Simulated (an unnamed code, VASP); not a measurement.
Fe2O3: VASP beside the unnamed code

```
Fe O
1.0
     2.51730    1.45336    4.58243
    -2.51730    1.45336    4.58243
     0.00000   -2.90673    4.58243
Fe O
4 6
Cartesian
  0.0000 0.0000 4.8850
  0.0000 0.0000 1.9887
  0.0000 0.0000 8.8623
  0.0000 0.0000 11.7586
  -0.9787 1.4534 8.0193
  -0.7693 -1.5743 8.0193
  1.7480 0.1209 8.0193
  0.9787 -1.4534 5.7280
  0.7693 1.5743 5.7280
  -1.7480 -0.1209 5.7280
```

Alike in both runs: task single point; functional PBEsol; k mesh 4 × 4 × 4; occupations fermi-dirac, width 0.001 eV; collinear spin.

```csv
,VASP,unnamed code
version,VASP 6.6.1,unnamed code
potentials or method,"VASP PAW PBE potentials, release 64 (Fe, O)","PAW, plane waves, scalar-relativistic"
plane-wave cutoff (eV),600,420
valence electrons in the cell,68,100
```

The unnamed code gave:

| Property | Result |
| --- | --- |
| pressure (GPa) | -13.1 |
| traceless stress, the component that is largest in VASP (GPa) | 0.40 |
| rms of the force components (eV/Å) | 0.359 |
| net moment per atom (μB) | 1.35 |
| size of the moment on the site where the two differ most (μB) | 2.82 |

Task: Estimate VASP's values.

Result: Pressure (GPa): -13.2; traceless stress, the component that is largest in VASP (GPa): 0.37; rms of the force components (eV/Å): 0.375; net moment per atom (μB): 1.33; size of the moment on the site where the two differ most (μB): 3.03.

VASP's potentials were made for PBE, not for PBEsol. Site moments also hang on the region over which each program counts them. Atom by atom the forces differ by 0.017 eV/Å (rms over components). VASP's potentials hold 68 valence electrons a cell and the unnamed code's 100, so a difference there can come from the potentials and not from the codes.

The k mesh is coarse, so the values compare programs but aren't converged.

Cost of the runs:

|  | VASP | unnamed code |
| --- | --- | --- |
| wall time | not given | 9.3 s |
| run on | 1 core | 2 threads |
| processor | virtual AMD Turin | Arm Neoverse V2 |
| launch command | `mpirun -np 1 vasp_std > vasp.out` | `dft run input.yaml --threads 2 --pin off --max-ram 5120MiB --backend cpu --events-out ev --progress --plain --runs-dir out` |

Each run was timed once on a shared host, so it is rough. A run may also have computed things that aren't shown. The unnamed code was a development build. These times show the scale of the cost.
